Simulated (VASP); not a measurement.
# WSe2 in VASP: single point with PBEsol+D3(BJ)

Aim: the single point of WSe2 with PBEsol+D3(BJ).

Everything below comes from runs of VASP 6.6.1. Logs are shortened: lines on timing, memory, paths and dates and some standing lists are left out, and cuts for length are marked.

## (1) The cell of the first run

The cell holds a slab with vacuum, 3 atoms: a = 3.257 Å, b = 3.257 Å, c = 24.680 Å, α = 90.00°, β = 90.00°, γ = 120.00°.

## (2) Single point, PBEsol+D3(BJ)

INCAR reads:

```
SYSTEM = WSe2
PREC     = Accurate       ! precision mode
ENCUT    = 400            ! plane-wave cutoff, eV
EDIFF    = 1E-6           ! SCF threshold, eV
ISMEAR   = 0              ! smearing method
SIGMA    = 0.04           ! smearing width, eV
LREAL    = .FALSE.        ! projectors in reciprocal space
LASPH    = .TRUE.         ! aspherical terms in the spheres
NELM     = 120            ! most SCF steps
ALGO     = Normal         ! electronic algorithm
ISIF     = 2              ! what is computed and relaxed
LWAVE    = .FALSE.        ! write WAVECAR
LCHARG   = .FALSE.        ! write CHGCAR
LDIPOL   = .TRUE.       
IDIPOL   = 3            
DIPOL    = 0.5 0.5 0.380
GGA      = PS             ! functional
IVDW     = 12             ! dispersion correction
NBANDS   = 20             ! bands
GGA_COMPAT= .FALSE.      
NELMDL   = -8
```

KPOINTS reads:

```
regular mesh
0
G
  12 12 1
  0 0 0
```

POSCAR reads:

```
WSe2
1.0
    3.2573324662      0.0000000000      0.0000000000
   -1.6286662331      2.8209326643      0.0000000000
    0.0000000000      0.0000000000     24.6800000000
Se W
2 1
Direct
    0.6666666667      0.3333333333      0.3126444412
    0.6666666667      0.3333333333      0.4483489977
    0.3333333333      0.6666666667      0.3804752437
```

Potentials or basis: VASP PAW PBE potentials, release 64 (Se, W_sv).

Run with:

```sh
> cat potpaw_PBE.64/Se/POTCAR potpaw_PBE.64/W_sv/POTCAR > POTCAR
> mpirun -np 1 vasp_std > vasp.out
```

OUTCAR:

```text
SYSTEM = WSe2
   PREC = Accurate
   ENCUT = 400
   EDIFF = 1E-6
   ISMEAR = 0
   LREAL = .FALSE.
   LASPH = .TRUE.
   NELM = 120
   ISIF = 2
   GGA = PS
   IVDW = 12
   NELMDL = -8
 IVDW          = 12

 ion  position               nearest neighbor table
   1  0.667  0.333  0.313-   3 2.52   3 2.52   3 2.52
   2  0.667  0.333  0.448-   3 2.52   3 2.52   3 2.52
   3  0.333  0.667  0.380-   1 2.52   1 2.52   1 2.52   2 2.52   2 2.52   2 2.52

  LATTYP: Found a hexagonal cell.
 ALAT       =     3.2573324662
 C/A-ratio  =     7.5767519147

  Lattice vectors:

 A1 = (   3.2573324662,   0.0000000000,   0.0000000000)
 A2 = (  -1.6286662331,   2.8209326643,   0.0000000000)
 A3 = (   0.0000000000,   0.0000000000,  24.6800000000)

Analysis of symmetry for initial positions (statically):
=====================================================================
 Subroutine PRICEL returns:
 Original cell was already a primitive cell.

 Routine SETGRP: Setting up the symmetry group for a
 hexagonal supercell.

 Subroutine GETGRP returns: Found  6 space group operations
 (whereof  6 operations were pure point group operations)
 out of a pool of 24 trial point group operations.

The static configuration has the point symmetry C_3v.

Analysis of symmetry for dynamics (positions and initial velocities):
=====================================================================
 Subroutine PRICEL returns:
 Original cell was already a primitive cell.

 Routine SETGRP: Setting up the symmetry group for a
 hexagonal supercell.

 Subroutine GETGRP returns: Found  6 space group operations
 (whereof  6 operations were pure point group operations)
 out of a pool of 24 trial point group operations.

The dynamic configuration has the point symmetry C_3v.

 Subroutine INISYM returns: Found  6 space group operations
 (whereof  6 operations are pure point group operations),
 and found     1 'primitive' translations

----------------------------------------------------------------------------------------

                                     Primitive cell

  volume of cell :     226.7775

  direct lattice vectors                    reciprocal lattice vectors
     3.257332466  0.000000000  0.000000000     0.306999672  0.177246343  0.000000000
    -1.628666233  2.820932664  0.000000000     0.000000000  0.354492687  0.000000000
     0.000000000  0.000000000 24.680000000     0.000000000  0.000000000  0.040518639

  length of vectors
     3.257332466  3.257332466 24.680000000     0.354492687  0.354492687  0.040518639

  position of ions in fractional coordinates (direct lattice)
     0.666666667  0.333333333  0.312644441
     0.666666667  0.333333333  0.448348998
     0.333333333  0.666666667  0.380475244

  ion indices of the primitive-cell ions
   primitive index   ion index
                 1           1
                 2           2
                 3           3

----------------------------------------------------------------------------------------

 KPOINTS: regular mesh

Automatic generation of k-mesh.
 Grid dimensions read from file:
 generate k-points for:   12   12    1

 Generating k-lattice:

  Cartesian coordinates                     Fractional coordinates (reciprocal lattice)
     0.025583306  0.014770529  0.000000000     0.083333333 -0.000000000  0.000000000
     0.000000000  0.029541057  0.000000000     0.000000000  0.083333333  0.000000000
     0.000000000  0.000000000  0.040518639     0.000000000  0.000000000  1.000000000

  Length of vectors
     0.029541057  0.029541057  0.040518639

  Shift w.r.t. Gamma in fractional coordinates (k-lattice)
     0.000000000  0.000000000  0.000000000

 Subroutine IBZKPT returns following result:
 ===========================================

 Found     19 irreducible k-points:

 Following reciprocal coordinates:
            Coordinates               Weight
  0.000000  0.000000  0.000000      1.000000
  0.083333  0.000000  0.000000      6.000000
  0.166667  0.000000  0.000000      6.000000
  0.250000  0.000000  0.000000      6.000000
  0.333333  0.000000  0.000000      6.000000
  0.416667  0.000000  0.000000      6.000000
[... 11 lines left out ...]
  0.333333  0.250000  0.000000     12.000000
  0.333333  0.333333  0.000000      2.000000
   k-points           NKPTS =     19   k-points in BZ     NKDIM =     19   number of bands    NBANDS=     20
   number of dos      NEDOS =    301   number of ions     NIONS =      3
   total plane-waves  NPLWV =  93312
   dimension x,y,z NGX =    24 NGY =   24 NGZ =  162
   dimension x,y,z NGXF=    48 NGYF=   48 NGZF=  324
   ions per type =               2   1
   NGX,Y,Z   is equivalent  to a cutoff of  12.25, 12.25, 10.91 a.u.
   NGXF,Y,Z  is equivalent  to a cutoff of  24.50, 24.50, 21.82 a.u.
 SYSTEM =  WSe2
   PREC   = accura    normal or accurate (medium, high low for compatibility)
   ISTART =      0    job   : 0-new  1-cont  2-samecut
   ICHARG =      2    charge: 1-file 2-atom 10-const
   ISPIN  =      1    spin polarized calculation?
   LNONCOLLINEAR =      F non collinear calculations
   LSORBIT =      F    spin-orbit coupling
   LASPH  =      T    aspherical Exc in radial PAW
   ENCUT  =  400.0 eV  29.40 Ry    5.42 a.u.   5.31  5.31 40.25*2*pi/ulx,y,z
   NELM   =    120;   NELMIN=  2; NELMDL= -8     # of ELM steps
   EDIFF  = 0.1E-05   stopping-criterion for ELM
   LREAL  =      F    real-space projection
   EDIFFG = 0.1E-04   stopping-criterion for IOM
   NSW    =      0    number of steps for IOM
   IBRION =     -1    ionic relax: 0-MD 1-quasi-New 2-CG
   NFREE  =      0    steps in history (QN), initial steepest desc. (CG)
   ISIF   =      2    stress and relaxation
   ISYM   =      2    0-nonsym 1-usesym 2-fastsym
   POTIM  = 0.5000    time-step for ionic-motion
   TEBEG  =    0.0;   TEEND  =   0.0 temperature during run
   PSTRESS=    0.0 pullay stress
   NELECT =      26.0000    total number of electrons
   NUPDOWN=      -1.0000    fix difference up-down
   EMIN   =  10.00;   EMAX   =-10.00  energy-range for DOS
   EFERMI =   0.00;   METHOD = LEGACY
   ISMEAR =     0;   SIGMA  =   0.04  broadening in eV -4-tet -1-fermi 0-gaus
   EFERMI_NEDOS =   21; number of points for ismear=-14 and -15
   IALGO  =     38    algorithm
   IMIX   =      4    mixing-type and parameters
     AMIX     =   0.40;   BMIX     =  1.00
     AMIX_MAG =   1.60;   BMIX_MAG =  1.00
  volume/ion in A,a.u.               =      75.59       510.12
  Fermi-wavevector in a.u.,A,eV,Ry     =   0.795303  1.502905  8.605779  0.632507
  Thomas-Fermi vector in A             =   1.901605
   LORBIT       =      0    0 simple, 1 ext, 2 COOP (PROOUT), +10 PAW based schemes
   GGA     = PS    functional components
   LHFCALC =     F    Hartree Fock is set to
   AEXX    =    0.0000 exact exchange contribution
   IVDW    =    12    specifies the selected vdW correction
   LEPSILON=     F    determine dielectric tensor
   LRPA    =     F    only Hartree local field effects (RPA)
 non-spin polarized calculation
 Gauss-broadening in eV      SIGMA  =   0.04
  energy-cutoff  :      400.00
  volume of cell :      226.78
 maximum number of plane-waves:      4156
 NGX is ok and might be reduce to    24
   NGX = 11   NGY = 11   NGZ = 81

 dipolmoment           0.000000      0.000000      0.000007 electrons x Angstroem

 number of electron      26.0000002 magnetization

 dipolmoment           0.000000      0.000000     -0.000050 electrons x Angstroem

 Free energy of the ion-electron system (eV)
  ---------------------------------------------------
  ext. energy  EPLUGINS =         0.00000000
  ---------------------------------------------------
  free energy    TOTEN  =       -23.23155602 eV

  energy without entropy =      -23.23155602  energy(sigma->0) =      -23.23155602

 E-fermi :  -1.9917     XC(G=0):  -3.3007

 val. band max:       -2.1932520140   @ k =   0.3333   0.3333   0.0000
 cond. band min:      -0.5155898168   @ k =   0.1667   0.1667   0.0000
 fundamental gap:      1.6776621972
 Fermi energy:        -1.9916872612

 k-point     1 :       0.0000    0.0000    0.0000
  band No.  band energies     occupation
      1     -76.1199      2.00000
      2     -40.3958      2.00000
      3     -40.2322      2.00000
      4     -40.2322      2.00000
      5     -17.1421      2.00000
      6     -15.8360      2.00000
[... 12 lines left out ...]
     19       2.6387      0.00000
     20       2.9964      0.00000

 k-point     2 :       0.0833    0.0000    0.0000
  band No.  band energies     occupation
      1     -76.1191      2.00000
      2     -40.3924      2.00000
      3     -40.2500      2.00000
      4     -40.2363      2.00000
      5     -17.0319      2.00000
      6     -15.7805      2.00000
[... 12 lines left out ...]
     19       2.7802      0.00000
     20       3.2016      0.00000

 k-point     3 :       0.1667    0.0000    0.0000
  band No.  band energies     occupation
      1     -76.1169      2.00000
      2     -40.3830      2.00000
      3     -40.2985      2.00000
      4     -40.2477      2.00000
      5     -16.7156      2.00000
      6     -15.6217      2.00000
[... 12 lines left out ...]
     19       3.1803      0.00000
     20       3.6315      0.00000

 k-point     4 :       0.2500    0.0000    0.0000
  band No.  band energies     occupation
      1     -76.1138      2.00000
      2     -40.3702      2.00000
      3     -40.3640      2.00000
      4     -40.2631      2.00000
      5     -16.2381      2.00000
      6     -15.3843      2.00000
[... 12 lines left out ...]
     19       3.8003      0.00000
     20       4.2431      0.00000

 k-point     5 :       0.3333    0.0000    0.0000
  band No.  band energies     occupation
      1     -76.1108      2.00000
      2     -40.4287      2.00000
      3     -40.3574      2.00000
      4     -40.2785      2.00000
      5     -15.6855      2.00000
      6     -15.1169      2.00000
[... 12 lines left out ...]
     19       4.5032      0.00000
     20       4.5131      0.00000

 k-point     6 :       0.4167    0.0000    0.0000
  band No.  band energies     occupation
      1     -76.1086      2.00000
      2     -40.4756      2.00000
      3     -40.3479      2.00000
      4     -40.2898      2.00000
      5     -15.2066      2.00000
      6     -14.8958      2.00000
[... 12 lines left out ...]
     19       4.7441      0.00000
     20       4.8085      0.00000

 k-point     7 :       0.5000    0.0000    0.0000
  band No.  band energies     occupation
      1     -76.1078      2.00000
      2     -40.4927      2.00000
      3     -40.3445      2.00000
      4     -40.2939      2.00000
      5     -15.0078      2.00000
      6     -14.8081      2.00000
[... 12 lines left out ...]
     19       4.8932      0.00000
     20       4.9857      0.00000
[... 162 lines left out ...]
 k-point    15 :       0.3333    0.1667    0.0000
  band No.  band energies     occupation
      1     -76.1078      2.00000
      2     -40.4601      2.00000
      3     -40.3445      2.00000
      4     -40.3274      2.00000
      5     -15.0414      2.00000
      6     -14.8022      2.00000
[... 12 lines left out ...]
     19       5.4373      0.00000
     20       5.6844      0.00000

 k-point    16 :       0.4167    0.1667    0.0000
  band No.  band energies     occupation
      1     -76.1071      2.00000
      2     -40.4715      2.00000
      3     -40.3415      2.00000
      4     -40.3345      2.00000
      5     -14.8665      2.00000
      6     -14.7215      2.00000
[... 12 lines left out ...]
     19       5.8776      0.00000
     20       6.1833      0.00000

 k-point    17 :       0.2500    0.2500    0.0000
  band No.  band energies     occupation
      1     -76.1078      2.00000
      2     -40.4447      2.00000
      3     -40.3445      2.00000
      4     -40.3432      2.00000
      5     -15.0523      2.00000
      6     -14.8003      2.00000
[... 12 lines left out ...]
     19       5.2957      0.00000
     20       5.6957      0.00000

 k-point    18 :       0.3333    0.2500    0.0000
  band No.  band energies     occupation
      1     -76.1067      2.00000
      2     -40.4479      2.00000
      3     -40.3693      2.00000
      4     -40.3398      2.00000
      5     -14.7845      2.00000
      6     -14.6691      2.00000
[... 12 lines left out ...]
     19       5.0011      0.00000
     20       6.2895      0.00000

 k-point    19 :       0.3333    0.3333    0.0000
  band No.  band energies     occupation
      1     -76.1063      2.00000
      2     -40.4275      2.00000
      3     -40.4006      2.00000
      4     -40.3381      2.00000
      5     -14.6878      2.00000
      6     -14.6173      2.00000
[... 12 lines left out ...]
     19       4.3786      0.00000
     20       6.5279      0.00000

------------------------ aborting loop because EDIFF is reached ----------------------------------------

 vacuum level on the upper side and lower side of the slab       (xc-potential included)        -0.009        -0.008

 Edisp (eV)   -0.86765

 E8    (eV) :    -0.6051

  FORCE on cell =-STRESS in cart. coord.  units (eV):
  Direction    XX          YY          ZZ          XY          YZ          ZX
  --------------------------------------------------------------------------------------
  -------------------------------------------------------------------------------------
  Total      -0.34469    -0.34469     0.15509     0.00000     0.00000     0.00000
  in kB      -2.43523    -2.43523     1.09574     0.00000     0.00000     0.00000
  external pressure =       -1.26 kB  Pullay stress =        0.00 kB

 VOLUME and BASIS-vectors are now :
 -----------------------------------------------------------------------------
  energy-cutoff  :      400.00
  volume of cell :      226.78
      direct lattice vectors                 reciprocal lattice vectors
     3.257332466  0.000000000  0.000000000     0.306999672  0.177246343  0.000000000
    -1.628666233  2.820932664  0.000000000     0.000000000  0.354492687  0.000000000
     0.000000000  0.000000000 24.680000000     0.000000000  0.000000000  0.040518639

 POSITION                                       TOTAL-FORCE (eV/Angst)
 -----------------------------------------------------------------------------------
      1.62867      0.94031      7.71606         0.000000     -0.000000     -0.063576
      1.62867      0.94031     11.06525         0.000000     -0.000000      0.047863
     -0.00000      1.88062      9.39013        -0.000000      0.000000      0.015713
 -----------------------------------------------------------------------------------
    total drift:                                0.000000     -0.000000      0.000361

  FREE ENERGIE OF THE ION-ELECTRON SYSTEM (eV)
  ---------------------------------------------------
  free  energy   TOTEN  =       -24.0992056776 eV

  energy  without entropy=      -24.0992056776  energy(sigma->0) =      -24.09920568

 vacuum level on the upper side and lower side of the slab         2.912         2.918
```

Wall time 2.1 min (1 thread of AMD EPYC 7R43 (Zen 3), shared host); peak memory 0.27 GiB.

What came out:

| Quantity | Value |
| --- | --- |
| Free energy | -24.0992 eV |
| Largest force | 0.064 eV/Å |
| Band gap on the k mesh | 1.68 eV (least direct gap 1.74 eV) |
| Dispersion energy per atom | -0.289 eV |

Forces in eV/Å, atoms in the order of the input:
```
Se   0.000  0.000 -0.064
Se   0.000  0.000  0.048
W    0.000  0.000  0.016
```

Levels at points of the mesh, in eV from the valence-band top:
| k point | band 9 | band 10 | band 11 | band 12 | band 13 | band 14 | band 15 | band 16 | band 17 | band 18 |
| --- | --- | --- | --- | --- | --- | --- | --- | --- | --- | --- |
| (0.00, 0.00, 0.00) | -2.33 | -2.29 | -1.15 | -1.15 | -0.45 | 3.10 | 3.10 | 3.29 | 3.29 | 4.42 |
| (0.50, 0.00, 0.00) | -4.27 | -3.00 | -2.21 | -1.04 | -0.82 | 2.58 | 2.89 | 3.78 | 4.49 | 4.57 |

Caveat: the PAW data sets were made with another functional, which shifts forces and pressure a little; spin-orbit coupling is left out, which moves the levels of the heavy elements.
